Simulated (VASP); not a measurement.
# WS2 in VASP: single point with PBEsol+D4

Aim: the single point of WS2 with PBEsol+D4.

All numbers are computed with VASP 6.6.1; they aren't measurements. Logs are shortened: lines on timing, memory, paths and dates and some standing lists are left out, and cuts for length are marked.

**1. The cell of the first run**

The cell holds a sheet with vacuum, 3 atoms: a = 3.131 Å, b = 3.131 Å, c = 30.080 Å, α = 90.00°, β = 90.00°, γ = 120.00°.

**2. Single point, PBEsol+D4**

INCAR

```
ALGO = Normal ; DIPOL = 0.5 0.5 0.285
EDIFF = 1E-6 ; ENCUT = 400
GGA = PS ; GGA_COMPAT = F
IDIPOL = 3 ; ISIF = 2
ISMEAR = 0 ; IVDW = 13
LASPH = T ; LCHARG = T
LDIPOL = T ; LELF = T
LREAL = F ; LVACPOTAV = T
LVHAR = T ; LWAVE = F
NBANDS = 20 ; NELM = 120
NELMDL = -8 ; PREC = Accurate
SIGMA = 0.03
```

KPOINTS

```
k-points
0
Gamma
  12 12 1
```

POSCAR

```
WS2
1.0
    3.1305361582      0.0000000000      0.0000000000
   -1.5652680791      2.7111238404      0.0000000000
    0.0000000000      0.0000000000     30.0800000023
S W
2 1
Direct
    0.6666666667      0.3333333333      0.2326986501
    0.6666666667      0.3333333333      0.3371151797
    0.3333333333      0.6666666667      0.2849069149
```

Potentials or basis: VASP PAW PBE potentials, release 64 (S, W_sv).

Started as:

```bash
cat potpaw_PBE.64/S/POTCAR potpaw_PBE.64/W_sv/POTCAR > POTCAR
mpirun -np 1 vasp_std > vasp.out
```

OUTCAR:

```text
EDIFF = 1E-6
   ENCUT = 400
   GGA = PS
   ISIF = 2
   ISMEAR = 0
   IVDW = 13
   LASPH = T
   LREAL = F
   NELM = 120
   NELMDL = -8
   PREC = Accurate

 ion  position               nearest neighbor table
   1  0.667  0.333  0.233-   3 2.39   3 2.39   3 2.39
   2  0.667  0.333  0.337-   3 2.39   3 2.39   3 2.39
   3  0.333  0.667  0.285-   1 2.39   2 2.39   1 2.39   2 2.39   1 2.39   2 2.39

  LATTYP: Found a hexagonal cell.
 ALAT       =     3.1305361582
 C/A-ratio  =     9.6085777267

  Lattice vectors:

 A1 = (   3.1305361582,   0.0000000000,   0.0000000000)
 A2 = (  -1.5652680791,   2.7111238404,   0.0000000000)
 A3 = (   0.0000000000,   0.0000000000,  30.0800000023)

Analysis of symmetry for initial positions (statically):
=====================================================================
 Subroutine PRICEL returns:
 Original cell was already a primitive cell.

 Routine SETGRP: Setting up the symmetry group for a
 hexagonal supercell.

 Subroutine GETGRP returns: Found 12 space group operations
 (whereof  6 operations were pure point group operations)
 out of a pool of 24 trial point group operations.

The static configuration has the point symmetry C_3v.
 The point group associated with its full space group is D_3h.

Analysis of symmetry for dynamics (positions and initial velocities):
=====================================================================
 Subroutine PRICEL returns:
 Original cell was already a primitive cell.

 Routine SETGRP: Setting up the symmetry group for a
 hexagonal supercell.

 Subroutine GETGRP returns: Found 12 space group operations
 (whereof  6 operations were pure point group operations)
 out of a pool of 24 trial point group operations.

The dynamic configuration has the point symmetry C_3v.
 The point group associated with its full space group is D_3h.

 Subroutine INISYM returns: Found 12 space group operations
 (whereof  6 operations are pure point group operations),
 and found     1 'primitive' translations

----------------------------------------------------------------------------------------

                                     Primitive cell

  volume of cell :     255.2971

  direct lattice vectors                    reciprocal lattice vectors
     3.130536158  0.000000000  0.000000000     0.319434100  0.184425364  0.000000000
    -1.565268079  2.711123840  0.000000000     0.000000000  0.368850727  0.000000000
     0.000000000  0.000000000 30.080000002     0.000000000  0.000000000  0.033244681

  length of vectors
     3.130536158  3.130536158 30.080000002     0.368850727  0.368850727  0.033244681

  position of ions in fractional coordinates (direct lattice)
     0.666666667  0.333333333  0.232698650
     0.666666667  0.333333333  0.337115180
     0.333333333  0.666666667  0.284906915

  ion indices of the primitive-cell ions
   primitive index   ion index
                 1           1
                 2           2
                 3           3

----------------------------------------------------------------------------------------

 KPOINTS: k-points

Automatic generation of k-mesh.
 Grid dimensions read from file:
 generate k-points for:   12   12    1

 Generating k-lattice:

  Cartesian coordinates                     Fractional coordinates (reciprocal lattice)
     0.026619508  0.015368780  0.000000000     0.083333333  0.000000000  0.000000000
     0.000000000  0.030737561  0.000000000     0.000000000  0.083333333  0.000000000
     0.000000000  0.000000000  0.033244681     0.000000000  0.000000000  1.000000000

  Length of vectors
     0.030737561  0.030737561  0.033244681

  Shift w.r.t. Gamma in fractional coordinates (k-lattice)
     0.000000000  0.000000000  0.000000000

 Subroutine IBZKPT returns following result:
 ===========================================

 Found     19 irreducible k-points:

 Following reciprocal coordinates:
            Coordinates               Weight
  0.000000  0.000000  0.000000      1.000000
  0.083333  0.000000  0.000000      6.000000
  0.166667  0.000000  0.000000      6.000000
  0.250000 -0.000000  0.000000      6.000000
  0.333333 -0.000000  0.000000      6.000000
  0.416667  0.000000  0.000000      6.000000
[... 11 lines left out ...]
  0.333333  0.250000  0.000000     12.000000
  0.333333  0.333333  0.000000      2.000000
   k-points           NKPTS =     19   k-points in BZ     NKDIM =     19   number of bands    NBANDS=     20
   number of dos      NEDOS =    301   number of ions     NIONS =      3
   total plane-waves  NPLWV =  78400
   dimension x,y,z NGX =    20 NGY =   20 NGZ =  196
   dimension x,y,z NGXF=    40 NGYF=   40 NGZF=  392
   ions per type =               2   1
   NGX,Y,Z   is equivalent  to a cutoff of  10.62, 10.62, 10.83 a.u.
   NGXF,Y,Z  is equivalent  to a cutoff of  21.24, 21.24, 21.67 a.u.
 SYSTEM =  unknown system
   PREC   = accura    normal or accurate (medium, high low for compatibility)
   ISTART =      0    job   : 0-new  1-cont  2-samecut
   ICHARG =      2    charge: 1-file 2-atom 10-const
   ISPIN  =      1    spin polarized calculation?
   LNONCOLLINEAR =      F non collinear calculations
   LSORBIT =      F    spin-orbit coupling
   LASPH  =      T    aspherical Exc in radial PAW
   ENCUT  =  400.0 eV  29.40 Ry    5.42 a.u.   5.11  5.11 49.05*2*pi/ulx,y,z
   NELM   =    120;   NELMIN=  2; NELMDL= -8     # of ELM steps
   EDIFF  = 0.1E-05   stopping-criterion for ELM
   LREAL  =      F    real-space projection
   EDIFFG = 0.1E-04   stopping-criterion for IOM
   NSW    =      0    number of steps for IOM
   IBRION =     -1    ionic relax: 0-MD 1-quasi-New 2-CG
   NFREE  =      0    steps in history (QN), initial steepest desc. (CG)
   ISIF   =      2    stress and relaxation
   ISYM   =      2    0-nonsym 1-usesym 2-fastsym
   POTIM  = 0.5000    time-step for ionic-motion
   TEBEG  =    0.0;   TEEND  =   0.0 temperature during run
   PSTRESS=    0.0 pullay stress
   NELECT =      26.0000    total number of electrons
   NUPDOWN=      -1.0000    fix difference up-down
   EMIN   =  10.00;   EMAX   =-10.00  energy-range for DOS
   EFERMI =   0.00;   METHOD = LEGACY
   ISMEAR =     0;   SIGMA  =   0.03  broadening in eV -4-tet -1-fermi 0-gaus
   EFERMI_NEDOS =   21; number of points for ismear=-14 and -15
   IALGO  =     38    algorithm
   IMIX   =      4    mixing-type and parameters
     AMIX     =   0.40;   BMIX     =  1.00
     AMIX_MAG =   1.60;   BMIX_MAG =  1.00
  volume/ion in A,a.u.               =      85.10       574.28
  Fermi-wavevector in a.u.,A,eV,Ry     =   0.764511  1.444717  7.952302  0.584478
  Thomas-Fermi vector in A             =   1.864429
   LORBIT       =      0    0 simple, 1 ext, 2 COOP (PROOUT), +10 PAW based schemes
   GGA     = PS    functional components
   LHFCALC =     F    Hartree Fock is set to
   AEXX    =    0.0000 exact exchange contribution
   IVDW    =    13    specifies the selected vdW correction
   LEPSILON=     F    determine dielectric tensor
   LRPA    =     F    only Hartree local field effects (RPA)
 non-spin polarized calculation
 Gauss-broadening in eV      SIGMA  =   0.03
  energy-cutoff  :      400.00
  volume of cell :      255.30
 maximum number of plane-waves:      4669
   NGX = 11   NGY = 11   NGZ = 99

 dipolmoment           0.000000      0.000000     -0.000027 electrons x Angstroem

 number of electron      26.0000004 magnetization

 dipolmoment           0.000000      0.000000      0.000005 electrons x Angstroem

 Free energy of the ion-electron system (eV)
  ---------------------------------------------------
  ext. energy  EPLUGINS =         0.00000000
  ---------------------------------------------------
  free energy    TOTEN  =       -25.24454790 eV

  energy without entropy =      -25.24454790  energy(sigma->0) =      -25.24454790

 E-fermi :  -2.9108     XC(G=0):  -2.6308

 val. band max:       -3.0966605336   @ k =   0.3333   0.3333   0.0000
 cond. band min:      -1.0946657493   @ k =   0.1667   0.1667   0.0000
 fundamental gap:      2.0019947843
 Fermi energy:        -2.9108422317

 k-point     1 :       0.0000    0.0000    0.0000
  band No.  band energies     occupation
      1     -76.9834      2.00000
      2     -41.2746      2.00000
      3     -41.0616      2.00000
      4     -41.0616      2.00000
      5     -18.0442      2.00000
      6     -16.3489      2.00000
[... 12 lines left out ...]
     19       2.2892      0.00000
     20       2.5671      0.00000

 k-point     2 :       0.0833    0.0000    0.0000
  band No.  band energies     occupation
      1     -76.9819      2.00000
      2     -41.2696      2.00000
      3     -41.0891      2.00000
      4     -41.0679      2.00000
      5     -17.9207      2.00000
      6     -16.3029      2.00000
[... 12 lines left out ...]
     19       2.4322      0.00000
     20       2.7781      0.00000

 k-point     3 :       0.1667    0.0000    0.0000
  band No.  band energies     occupation
      1     -76.9780      2.00000
      2     -41.2559      2.00000
      3     -41.1638      2.00000
      4     -41.0852      2.00000
      5     -17.5685      2.00000
      6     -16.1721      2.00000
[... 12 lines left out ...]
     19       2.8483      0.00000
     20       3.2217      0.00000

 k-point     4 :       0.2500   -0.0000    0.0000
  band No.  band energies     occupation
      1     -76.9726      2.00000
      2     -41.2643      2.00000
      3     -41.2371      2.00000
      4     -41.1088      2.00000
      5     -17.0432      2.00000
      6     -15.9790      2.00000
[... 314 lines left out ...]
 k-point    18 :       0.3333    0.2500    0.0000
  band No.  band energies     occupation
      1     -76.9599      2.00000
      2     -41.3916      2.00000
      3     -41.2720      2.00000
      4     -41.1926      2.00000
      5     -15.4683      2.00000
      6     -15.3814      2.00000
[... 12 lines left out ...]
     19       4.7655      0.00000
     20       6.1030      0.00000

 k-point    19 :       0.3333    0.3333    0.0000
  band No.  band energies     occupation
      1     -76.9592      2.00000
      2     -41.3597      2.00000
      3     -41.3207      2.00000
      4     -41.1901      2.00000
      5     -15.3635      2.00000
      6     -15.3330      2.00000
[... 12 lines left out ...]
     19       4.1472      0.00000
     20       6.2832      0.00000

------------------------ aborting loop because EDIFF is reached ----------------------------------------

  DFT-D4 for vdW energy calculation

  Edisp (eV):   -0.52488

  FORCE on cell =-STRESS in cart. coord.  units (eV):
  Direction    XX          YY          ZZ          XY          YZ          ZX
  --------------------------------------------------------------------------------------
  -------------------------------------------------------------------------------------
  Total       0.04274     0.04274     0.04162     0.00000    -0.00000     0.00000
  in kB       0.26824     0.26824     0.26117     0.00000    -0.00000     0.00000
  external pressure =        0.27 kB  Pullay stress =        0.00 kB

 VOLUME and BASIS-vectors are now :
 -----------------------------------------------------------------------------
  energy-cutoff  :      400.00
  volume of cell :      255.30
      direct lattice vectors                 reciprocal lattice vectors
     3.130536158  0.000000000  0.000000000     0.319434100  0.184425364  0.000000000
    -1.565268079  2.711123840  0.000000000     0.000000000  0.368850727  0.000000000
     0.000000000  0.000000000 30.080000002     0.000000000  0.000000000  0.033244681

 POSITION                                       TOTAL-FORCE (eV/Angst)
 -----------------------------------------------------------------------------------
      1.56527      0.90371      6.99958         0.000000      0.000000     -0.018717
      1.56527      0.90371     10.14042         0.000000      0.000000      0.018717
     -0.00000      1.80742      8.57000        -0.000000     -0.000000      0.000000
 -----------------------------------------------------------------------------------
    total drift:                                0.000001     -0.000000      0.000237

  FREE ENERGIE OF THE ION-ELECTRON SYSTEM (eV)
  ---------------------------------------------------
  free  energy   TOTEN  =       -25.7694265985 eV

  energy  without entropy=      -25.7694265985  energy(sigma->0) =      -25.76942660

 vacuum level on the upper side and lower side of the slab         2.591         2.591
```

Run time: 2.2 min. Hardware: 1 thread of Intel Xeon (Emerald Rapids), shared host; peak memory 0.27 GiB.

What came out:

| Property | Result |
| --- | --- |
| Free energy | -25.7694 eV |
| Largest force | 0.019 eV/Å |
| Band gap on the k mesh | 2.00 eV (least direct gap 2.01 eV) |
| Dispersion energy per atom | -0.175 eV |

Forces in eV/Å, atoms in the order of the input:
```
S    0.000  0.000 -0.019
S    0.000  0.000  0.019
W    0.000  0.000  0.000
```

Levels at points of the mesh, in eV from the valence-band top:
```tsv
k point	band 10	band 11	band 12	band 13	band 14	band 15	band 16	band 17
(0.00, 0.00, 0.00)	-2.25	-1.54	-1.54	-0.19	3.03	3.03	3.19	3.19
(0.50, 0.00, 0.00)	-3.44	-2.24	-1.15	-0.98	3.08	3.47	4.10	4.89
```

Caveat: the PAW data sets were made with another functional, which shifts forces and pressure a little; spin-orbit coupling is left out, which moves the levels of the heavy elements.
